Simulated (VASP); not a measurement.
HCl:

```
H Cl
1.0
    -2.69186    2.68920    5.38211
     2.68686   -2.68888    5.37944
     2.68949    2.68917   -0.00117
H Cl
4 4
Cartesian
  0.2316 0.0653 10.5652
  2.4559 0.1962 2.6886
  0.0620 2.4635 2.5573
  2.4169 2.7445 2.2878
  0.3085 0.0521 5.4266
  2.2683 -0.1195 4.9428
  -0.1067 2.7080 5.5909
  2.4904 2.2644 8.1812
```

Base run:

```yaml
Program: VASP 6.6.1
Functional: PBE
Potentials_or_basis: VASP PAW PBE potentials, release 64 (H, Cl)
Cutoff: 400 eV
k_mesh: 3 × 3 × 5
Occupations: fermi-dirac, width 0.001 eV
Spin: no spin polarisation
```

Its results: pressure -3.9 GPa; largest force 2.375 eV/Å.

Task: The run is repeated on the same cell with these changes: k mesh from 3 × 3 × 5 to 1 × 1 × 1; occupations from fermi-dirac, width 0.001 eV to gaussian, width 0.02 eV. What comes out?

Result: Pressure -1.5 GPa; largest force 3.622 eV/Å.

Caveats: some runs use coarse meshes; forces of over 1 eV/Å act on the atoms, so gaps and moduli don't describe the material at rest; the stress differs along the axes, from -6 to 0 GPa (at least some runs).

Timing: of two timed runs behind this (PBE single point; inputs of 8 atoms), the shorter took 15 s of wall time and the longer 90 s, on one MPI rank of Intel Xeon (Emerald Rapids) or Intel Xeon 8481C. Launch command of the longer: `mpirun -np 1 vasp_std > vasp.out`. The hosts were shared with other jobs.
